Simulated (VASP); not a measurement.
# ZrSi15C15 (a cell with a defect) in VASP: notebook

Runs on ZrSi15C15 (a cell with a defect). Level: PBE. Tasks: single point.

Everything below comes from runs of VASP 6.6.1. Logs are shortened: lines on timing, memory, paths and dates and some standing lists are left out, and cuts for length are marked.

## 1. The cell of the first run

The cell holds a defect, 31 atoms: a = 7.586 Å, b = 7.586 Å, c = 7.586 Å, α = 109.47°, β = 109.47°, γ = 109.47°.

## 2. Single point, PBE

INCAR reads:

```
ALGO = Normal ; EDIFF = 1E-6
ENCUT = 520 ; GGA = PE
GGA_COMPAT = False ; ISIF = 2
ISMEAR = -1 ; LASPH = True
LCHARG = False ; LREAL = Auto
LWAVE = False ; NBANDS = 87
NELM = 120 ; PREC = Accurate
SIGMA = 0.01
```

KPOINTS reads:

```
k-points
0
Gamma
  1 1 1
```

POSCAR reads:

```
ZrSi15C15
1.0
   -4.3797050000      4.3797050000     -4.3797050000
    4.3797050000      4.3797050000      4.3797050000
    4.3797050000     -4.3797050000     -4.3797050000
Si Zr C
15 1 15
Direct
    0.0152288796      0.0143822472      0.7534114741
   -0.0295940023      0.2509664464      0.4897914357
    0.0055591644      0.4980623124      0.2540398269
    0.0000014841      0.7259459256     -0.0026970995
    0.2389182605     -0.0154806089      0.4841195925
    0.2544863181      0.4993635416     -0.0022154460
    0.2574381151      0.7549046112      0.7504422101
    0.4985667984      0.0032451957      0.2532806433
    0.5055372451      0.2495688637     -0.0010014373
    0.5161412698      0.5137695347      0.7664101806
    0.5103404225      0.7615148737      0.5044483590
    0.7454539746     -0.0043872818      0.0009357936
    0.7518860289      0.2502351186      0.7477642901
    0.7576876753      0.5096277032      0.5033449741
    0.7515173967      0.7477733089      0.2507022733
    0.2285387943      0.2290735335      0.2102634766
    0.0002175946      0.2568870506      0.7494478509
    0.0099682513      0.5133628863      0.5089372458
   -0.0097970069      0.7322229465      0.2395340554
    0.2590018049      0.0012156070      0.7486503086
    0.1148011110      0.1409154270      0.3917227302
    0.2627713510      0.5321810487      0.2556873123
    0.2522739545      0.7542861905     -0.0034074213
    0.5030519179      0.0103082285      0.5055315369
    0.5334530522      0.2589237175      0.2559036510
    0.5029150365      0.4965695178     -0.0018632533
    0.5069691908      0.7484999560      0.7475860817
    0.7280691279     -0.0171882581      0.2372334438
    0.7598776630      0.2468225600     -0.0028239345
    0.7492623362      0.5017729505      0.7470068190
    0.7624343420      0.7626741984      0.5107000357
```

Potentials or basis: VASP PAW PBE potentials, release 64 (Si, Zr_sv, C).

Started as:

```
> cat potpaw_PBE.64/Si/POTCAR potpaw_PBE.64/Zr_sv/POTCAR potpaw_PBE.64/C/POTCAR > POTCAR
> mpirun -np 1 vasp_gam > vasp.out
```

OUTCAR:

```text
EDIFF = 1E-6
   ENCUT = 520
   GGA = PE
   ISIF = 2
   ISMEAR = -1
   LASPH = True
   LREAL = Auto
   NELM = 120
   PREC = Accurate

 ion  position               nearest neighbor table
   1  0.015  0.014  0.753-  17 1.89  31 1.89  20 1.90  16 2.83   6 3.00   9 3.04   5 3.06  13 3.09
                             7 3.11   2 3.11  15 3.12  14 3.13  11 3.13
   2  0.970  0.251  0.490-  21 1.79  18 1.86  17 1.89  28 1.94   8 2.92  14 2.92  13 2.96   3 3.00
                            12 3.03   1 3.11  15 3.13   7 3.13  16 3.33
   3  0.006  0.498  0.254-  19 1.85  22 1.88  18 1.89  29 1.91   2 3.00   4 3.00   5 3.01  16 3.06
                             7 3.08  14 3.08   9 3.10  12 3.11  15 3.12  11 3.13   6 3.13  13 3.14
   4  0.000  0.726  0.997-  30 1.84  19 1.85  23 1.86  13 2.95   6 2.98   3 3.00  10 3.00   5 3.02
                            14 3.07   8 3.09  15 3.11  16 3.13   7 3.13
   5  0.239  0.985  0.484-  19 1.89  24 1.89  21 1.91  20 1.92   3 3.01   4 3.02  15 3.02   8 3.04
                             1 3.06  11 3.07   7 3.07  16 3.21
   6  0.254  0.499  0.998-  22 1.86  17 1.89  26 1.89  23 1.94   4 2.98  16 3.00   1 3.00  10 3.06
                            15 3.08   9 3.10  13 3.11   7 3.11   8 3.12   3 3.13  11 3.14
   7  0.257  0.755  0.750-  18 1.85  20 1.87  23 1.88  27 1.92  12 3.02   9 3.06   5 3.07   3 3.08
                            11 3.09  14 3.10  10 3.10   1 3.11   6 3.11   8 3.12   4 3.13   2 3.13
   8  0.499  0.003  0.253-  28 1.84  25 1.86  24 1.88  23 1.90   2 2.92   5 3.04  11 3.05  13 3.06
                            16 3.08  12 3.09   4 3.09   9 3.10   7 3.12   6 3.12  14 3.14
   9  0.506  0.250  0.999-  25 1.86  26 1.88  20 1.88  29 1.94  16 3.03   1 3.04  12 3.06   7 3.06
                            10 3.08  13 3.08  15 3.09   3 3.10   8 3.10   6 3.10  14 3.12
  10  0.516  0.514  0.766-  26 1.84  30 1.85  27 1.86  12 2.99  15 3.00   4 3.00   6 3.06   9 3.08
                            13 3.09   7 3.10  14 3.13  16 3.45
  11  0.510  0.762  0.504-  22 1.84  27 1.89  31 1.89  24 1.90  13 3.03   8 3.05  15 3.07   5 3.07
                            12 3.08   7 3.09  14 3.09   1 3.13   3 3.13   6 3.14  16 3.30
  12  0.745  0.996  0.001-  27 1.87  28 1.87  29 1.88  10 2.99  16 3.00   7 3.02   2 3.03   9 3.06
                            11 3.08  15 3.08   8 3.09   3 3.11  13 3.15
  13  0.752  0.250  0.748-  24 1.85  17 1.86  29 1.88  30 1.92   4 2.95   2 2.96  11 3.03   8 3.06
                             9 3.08   1 3.09  10 3.09   6 3.11  14 3.12   3 3.14  12 3.15
  14  0.758  0.510  0.503-  25 1.84  31 1.89  30 1.89  18 1.89   2 2.92  15 3.04   4 3.07   3 3.08
                            11 3.09   7 3.10  13 3.12   9 3.12  10 3.13   1 3.13   8 3.14  16 3.28
  15  0.752  0.748  0.251-  19 1.88  28 1.88  26 1.90  31 1.91  10 3.00   5 3.02  14 3.04  11 3.07
                             6 3.08  12 3.08   9 3.09   4 3.11   1 3.12   3 3.12   2 3.13
  16  0.229  0.229  0.210-  21 2.03  22 2.12  25 2.14   1 2.83   6 3.00  12 3.00   9 3.03   3 3.06
                             8 3.08   4 3.13   5 3.21  14 3.28  11 3.30   2 3.33  10 3.45
  17  0.000  0.257  0.749-  13 1.86   6 1.89   2 1.89   1 1.89
  18  0.010  0.513  0.509-   7 1.85   2 1.86   3 1.89  14 1.89
  19  0.990  0.732  0.240-   4 1.85   3 1.85  15 1.88   5 1.89
  20  0.259  0.001  0.749-   7 1.87   9 1.88   1 1.90   5 1.92
  21  0.115  0.141  0.392-   2 1.79   5 1.91  16 2.03
  22  0.263  0.532  0.256-  11 1.84   6 1.86   3 1.88  16 2.12
  23  0.252  0.754  0.997-   4 1.86   7 1.88   8 1.90   6 1.94
  24  0.503  0.010  0.506-  13 1.85   8 1.88   5 1.89  11 1.90
  25  0.533  0.259  0.256-  14 1.84   8 1.86   9 1.86  16 2.14
  26  0.503  0.497  0.998-  10 1.84   9 1.88   6 1.89  15 1.90
  27  0.507  0.748  0.748-  10 1.86  12 1.87  11 1.89   7 1.92
  28  0.728  0.983  0.237-   8 1.84  12 1.87  15 1.88   2 1.94
  29  0.760  0.247  0.997-  13 1.88  12 1.88   3 1.91   9 1.94
  30  0.749  0.502  0.747-   4 1.84  10 1.85  14 1.89  13 1.92
  31  0.762  0.763  0.511-  14 1.89   1 1.89  11 1.89  15 1.91

  LATTYP: Found a body centered cubic cell.
 ALAT       =     8.7594100000

  Lattice vectors:

 A1 = (  -4.3797050000,   4.3797050000,  -4.3797050000)
 A2 = (   4.3797050000,   4.3797050000,   4.3797050000)
 A3 = (   4.3797050000,  -4.3797050000,  -4.3797050000)

Analysis of symmetry for initial positions (statically):
=====================================================================
 Subroutine PRICEL returns:
 Original cell was already a primitive cell.

 Routine SETGRP: Setting up the symmetry group for a
 body centered cubic supercell.

 Subroutine GETGRP returns: Found  1 space group operations
 (whereof  1 operations were pure point group operations)
 out of a pool of 48 trial point group operations.

The static configuration has the point symmetry C_1 .

Analysis of symmetry for dynamics (positions and initial velocities):
=====================================================================
 Subroutine PRICEL returns:
 Original cell was already a primitive cell.

 Routine SETGRP: Setting up the symmetry group for a
 body centered cubic supercell.

 Subroutine GETGRP returns: Found  1 space group operations
 (whereof  1 operations were pure point group operations)
 out of a pool of 48 trial point group operations.

The dynamic configuration has the point symmetry C_1 .

 Subroutine INISYM returns: Found  1 space group operations
 (whereof  1 operations are pure point group operations),
 and found     1 'primitive' translations

----------------------------------------------------------------------------------------

                                     Primitive cell

  volume of cell :     336.0428

  direct lattice vectors                    reciprocal lattice vectors
    -4.379705000  4.379705000 -4.379705000     0.000000000  0.114162940 -0.114162940
     4.379705000  4.379705000  4.379705000     0.114162940  0.114162940  0.000000000
     4.379705000 -4.379705000 -4.379705000     0.114162940  0.000000000 -0.114162940

  length of vectors
     7.585871582  7.585871582  7.585871582     0.161450778  0.161450778  0.161450778

  position of ions in fractional coordinates (direct lattice)
     0.015228880  0.014382247  0.753411474
     0.970405998  0.250966446  0.489791436
     0.005559164  0.498062312  0.254039827
     0.000001484  0.725945926  0.997302901
     0.238918261  0.984519391  0.484119593
     0.254486318  0.499363542  0.997784554
[... 23 lines left out ...]
     0.749262336  0.501772950  0.747006819
     0.762434342  0.762674198  0.510700036

  ion indices of the primitive-cell ions
   primitive index   ion index
                 1           1
                 2           2
                 3           3
                 4           4
                 5           5
                 6           6
[... 23 lines left out ...]
                30          30
                31          31

----------------------------------------------------------------------------------------

 KPOINTS: k-points

Automatic generation of k-mesh.
 Grid dimensions read from file:
 generate k-points for:    1    1    1

 Generating k-lattice:

  Cartesian coordinates                     Fractional coordinates (reciprocal lattice)
     0.000000000  0.114162940 -0.114162940     1.000000000  0.000000000  0.000000000
     0.114162940  0.114162940  0.000000000     0.000000000  1.000000000  0.000000000
     0.114162940  0.000000000 -0.114162940     0.000000000  0.000000000  1.000000000

  Length of vectors
     0.161450778  0.161450778  0.161450778

  Shift w.r.t. Gamma in fractional coordinates (k-lattice)
     0.000000000  0.000000000  0.000000000

 Subroutine IBZKPT returns following result:
 ===========================================

 Found      1 irreducible k-points:

 Following reciprocal coordinates:
            Coordinates               Weight
  0.000000  0.000000  0.000000      1.000000
   k-points           NKPTS =      1   k-points in BZ     NKDIM =      1   number of bands    NBANDS=     87
   number of dos      NEDOS =    301   number of ions     NIONS =     31
   total plane-waves  NPLWV = 175616
   dimension x,y,z NGX =    56 NGY =   56 NGZ =   56
   dimension x,y,z NGXF=   112 NGYF=  112 NGZF=  112
   ions per type =              15   1  15
   NGX,Y,Z   is equivalent  to a cutoff of  12.27, 12.27, 12.27 a.u.
   NGXF,Y,Z  is equivalent  to a cutoff of  24.55, 24.55, 24.55 a.u.
 SYSTEM =  unknown system
   PREC   = accura    normal or accurate (medium, high low for compatibility)
   ISTART =      0    job   : 0-new  1-cont  2-samecut
   ICHARG =      2    charge: 1-file 2-atom 10-const
   ISPIN  =      1    spin polarized calculation?
   LNONCOLLINEAR =      F non collinear calculations
   LSORBIT =      F    spin-orbit coupling
   LASPH  =      T    aspherical Exc in radial PAW
   ENCUT  =  520.0 eV  38.22 Ry    6.18 a.u.  14.10 14.10 14.10*2*pi/ulx,y,z
   NELM   =    120;   NELMIN=  2; NELMDL= -5     # of ELM steps
   EDIFF  = 0.1E-05   stopping-criterion for ELM
   LREAL  =      T    real-space projection
   EDIFFG = 0.1E-04   stopping-criterion for IOM
   NSW    =      0    number of steps for IOM
   IBRION =     -1    ionic relax: 0-MD 1-quasi-New 2-CG
   NFREE  =      0    steps in history (QN), initial steepest desc. (CG)
   ISIF   =      2    stress and relaxation
   ISYM   =      2    0-nonsym 1-usesym 2-fastsym
   POTIM  = 0.5000    time-step for ionic-motion
   TEBEG  =    0.0;   TEEND  =   0.0 temperature during run
   PSTRESS=    0.0 pullay stress
   NELECT =     132.0000    total number of electrons
   NUPDOWN=      -1.0000    fix difference up-down
   EMIN   =  10.00;   EMAX   =-10.00  energy-range for DOS
   EFERMI =   0.00;   METHOD = LEGACY
   ISMEAR =    -1;   SIGMA  =   0.01  broadening in eV -4-tet -1-fermi 0-gaus
   EFERMI_NEDOS =   21; number of points for ismear=-14 and -15
   IALGO  =     38    algorithm
   IMIX   =      4    mixing-type and parameters
     AMIX     =   0.40;   BMIX     =  1.00
     AMIX_MAG =   1.60;   BMIX_MAG =  1.00
  volume/ion in A,a.u.               =      10.84        73.15
  Fermi-wavevector in a.u.,A,eV,Ry     =   1.198951  2.265688 19.558137  1.437483
  Thomas-Fermi vector in A             =   2.334826
   LORBIT       =      0    0 simple, 1 ext, 2 COOP (PROOUT), +10 PAW based schemes
   GGA     = PE    functional components
   LHFCALC =     F    Hartree Fock is set to
   AEXX    =    0.0000 exact exchange contribution
   IVDW    =     0    specifies the selected vdW correction
   LEPSILON=     F    determine dielectric tensor
   LRPA    =     F    only Hartree local field effects (RPA)
 non-spin polarized calculation
  energy-cutoff  :      520.00
  volume of cell :      336.04
 maximum number of plane-waves:      4475
   NGX = 29   NGY = 29   NGZ = 29

 number of electron     131.9999998 magnetization

 Free energy of the ion-electron system (eV)
  ---------------------------------------------------
  ext. energy  EPLUGINS =         0.00000000
  ---------------------------------------------------
  free energy    TOTEN  =      -225.86492543 eV

  energy without entropy =     -225.86492543  energy(sigma->0) =     -225.86492543

 E-fermi :   9.1880     XC(G=0): -11.3164

 val. band max:        8.9453446581   @ k =   0.0000   0.0000   0.0000
 cond. band min:       9.4419131232   @ k =   0.0000   0.0000   0.0000
 fundamental gap:      0.4965684650
 Fermi energy:         9.1879850836

 k-point     1 :       0.0000    0.0000    0.0000
  band No.  band energies     occupation
      1     -39.2609      2.00000
      2     -17.6429      2.00000
      3     -17.4924      2.00000
      4     -17.4463      2.00000
      5      -7.2217      2.00000
      6      -4.6925      2.00000
[... 70 lines left out ...]
     77      12.8100      0.00000
     78      12.9354      0.00000
 [bands above 78 left out]

------------------------ aborting loop because EDIFF is reached ----------------------------------------

  FORCE on cell =-STRESS in cart. coord.  units (eV):
  Direction    XX          YY          ZZ          XY          YZ          ZX
  --------------------------------------------------------------------------------------
  -------------------------------------------------------------------------------------
  Total       13.6469333     13.7887371     10.4889797      0.9009007     -3.6805877      1.7964505
  in kB       65.0655467     65.7416355     50.0091254      4.2952944    -17.5482247      8.5650768
  external PRESSURE =      60.2721025 kB  Pullay stress =       0.0000000 kB

 VOLUME and BASIS-vectors are now :
 -----------------------------------------------------------------------------
  energy-cutoff  :      520.00
  volume of cell :      336.04
      direct lattice vectors                 reciprocal lattice vectors
    -4.379705000  4.379705000 -4.379705000     0.000000000  0.114162940 -0.114162940
     4.379705000  4.379705000  4.379705000     0.114162940  0.114162940  0.000000000
     4.379705000 -4.379705000 -4.379705000     0.114162940  0.000000000 -0.114162940

 POSITION                                       TOTAL-FORCE (eV/Angst)
 -----------------------------------------------------------------------------------
      3.29601     -3.17003     -3.30343        -0.048638      0.043630      0.107992
     -1.00579      3.20411     -5.29607        -0.465167     -0.421818      0.149720
      3.26964      1.09309      1.04440        -0.085077     -0.076711     -0.052316
      7.54731     -1.18846     -1.18847         0.211187     -0.018832      0.418638
      5.38581      3.23800      1.14521         0.133942      0.126824      0.436970
      5.44249     -1.06836     -3.29751         0.049168      0.019080      0.103189
[... 23 lines left out ...]
      2.18774      2.20750     -4.35560         0.064337     -0.115100      0.205564
      2.23777      4.44281     -2.23566         0.056931      0.115330      0.019273
 -----------------------------------------------------------------------------------
    total drift:                                0.021629     -0.011789     -0.017568

  FREE ENERGIE OF THE ION-ELECTRON SYSTEM (eV)
  ---------------------------------------------------
  free  energy   TOTEN  =      -225.8649254331 eV

  energy  without entropy=     -225.8649254331  energy(sigma->0) =     -225.86492543
```

It took 59 s on 1 thread of AMD EPYC 7R43 (Zen 3), shared host; peak memory 0.36 GiB.

What came out:

| Item | Value |
| --- | --- |
| Free energy | -225.8649 eV |
| Pressure | 6.0 GPa |
| Largest force | 3.306 eV/Å |

Forces in eV/Å, atoms in the order of the input:
```
Si  -0.049  0.044  0.108
Si  -0.465 -0.422  0.150
Si  -0.085 -0.077 -0.052
Si   0.211 -0.019  0.419
Si   0.134  0.127  0.437
Si   0.049  0.019  0.103
Si  -0.119 -0.095  0.139
Si   0.018 -0.206  0.194
Si  -0.049  0.038  0.048
Si   0.186 -0.153 -0.075
Si   0.041  0.039  0.058
Si  -0.038 -0.317 -0.021
Si  -0.009 -0.101  0.066
Si  -0.052  0.123 -0.058
Si   0.167  0.280  0.152
Zr  -0.422  0.518  0.358
C    0.129 -0.079  0.039
C   -0.355 -0.187 -0.035
C   -0.270 -0.145  0.012
C   -0.050 -0.025  0.022
C    0.313  1.108 -3.099
C    0.053  0.060  0.139
C    0.133 -0.166  0.335
C    0.097 -0.144  0.076
C    0.068  0.054 -0.058
C    0.146  0.014 -0.003
C   -0.180 -0.102  0.042
C    0.298 -0.048  0.379
C   -0.024 -0.139 -0.097
C    0.064 -0.115  0.206
C    0.057  0.115  0.019
```

Stress tensor (GPa, compression positive):
```
 6.51  0.43  0.86
 0.43  6.57 -1.75
 0.86 -1.75  5.00
```

Levels at points of the mesh, in eV from the Fermi level:
| k point | band 64 | band 65 | band 66 | band 67 | band 68 | band 69 |
| --- | --- | --- | --- | --- | --- | --- |
| (0.00, 0.00, 0.00) | -1.66 | -0.89 | -0.24 | 0.25 | 0.66 | 0.79 |

Caveat: the k points lie up to 1.01 Å⁻¹ apart.

(Part 1 of 3 ends here.)
